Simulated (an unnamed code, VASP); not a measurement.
**CsLaGe: VASP beside the unnamed code**

File INCAR:

```
ALGO = Normal
EDIFF = 1E-6
ENCUT = 520
GGA = PE
ISIF = 2
ISMEAR = 0
LASPH = T
LCHARG = T
LELF = T
LREAL = F
LVHAR = T
LWAVE = F
NBANDS = 43
NELM = 80
PREC = Accurate
SIGMA = 0.1
```

File KPOINTS:

```
k-points
0
Gamma
  3 3 3
```

The input POSCAR:

```
CsLaGe
1.0
    3.4728497500      2.0050507400      5.6142712000
   -3.4728497500      2.0050507400      5.6142712000
    0.0000000000     -4.0101014800      5.6142712000
Cs La Ge
2 2 2
Direct
    0.5000000000      0.5000000000      0.5000000000
    0.0000000000      0.0000000000      0.0000000000
    0.3394014800      0.3394014800      0.3394014800
    0.6605985200      0.6605985200      0.6605985200
    0.7801235300      0.7801235300      0.7801235300
    0.2198764700      0.2198764700      0.2198764700
```

Input for the unnamed code:

```yaml
crystal:
  lattice:
    - [3.47284975, 2.00505074, 5.6142712]
    - [-3.47284975, 2.00505074, 5.6142712]
    - [0.0, -4.01010148, 5.6142712]
  atoms:
    - { symbol: Cs, position: [0.5, 0.5, 0.5] }
    - { symbol: Cs, position: [0.0, 0.0, 0.0] }
    - { symbol: La, position: [0.33940148, 0.33940148, 0.33940148] }
    - { symbol: La, position: [0.66059852, 0.66059852, 0.66059852] }
    - { symbol: Ge, position: [0.78012353, 0.78012353, 0.78012353] }
    - { symbol: Ge, position: [0.21987647, 0.21987647, 0.21987647] }
basis:
  ecutwfc: 420
kpoints:
  mp_grid: { grid: [3, 3, 3] }
hamiltonian:
  xc: pbe
scf:
  occupations: { method: gaussian, width: 0.1 }
  lower_state_search: "off"
output:
  forces: true
  stress: true
  eigenvalues: true
```

Alike in both runs: task single point; functional PBE; k mesh 3 × 3 × 3; occupations gaussian, width 0.1 eV; no spin polarisation.

```csv
,VASP,unnamed code
version,VASP 6.6.1,unnamed code
potentials or method,"VASP PAW PBE potentials, release 64 (Cs_sv, La, Ge_d)","scalar-relativistic, plane waves, PAW"
plane-wave cutoff (eV),520,420
valence electrons in the cell,68,68
```

|  | VASP | unnamed code | unnamed code less VASP |
| --- | --- | --- | --- |
| gap on the k mesh at the Fermi level (eV) | none | none | - |
| pressure (GPa) | 19.4 | 19.4 | +0.02 |
| traceless stress, the component that is largest in VASP (GPa) | 41.28 | 41.42 | +0.133 |
| rms of the force components (eV/Å) | 6.571 | 6.676 | +0.1053 |

Atom by atom the forces differ by 0.111 eV/Å (rms over components). A gap of «none» marks a metal or a gap that the smearing closes.

The k mesh is coarse, so the values compare programs but aren't converged. Neither program's run includes spin-orbit coupling.

Run times:

- unnamed code: 4.8 s of wall time on 1 thread of an Arm Neoverse V2, started by `dft run input.yaml --threads 1 --pin off --max-ram 2560MiB --backend cpu --events-out ev --progress --plain --runs-dir out`.

Each time is that of a single run on a shared host, so it is rough. A time includes anything else that the run computed. The unnamed code was a development build. These times show the scale of the cost.
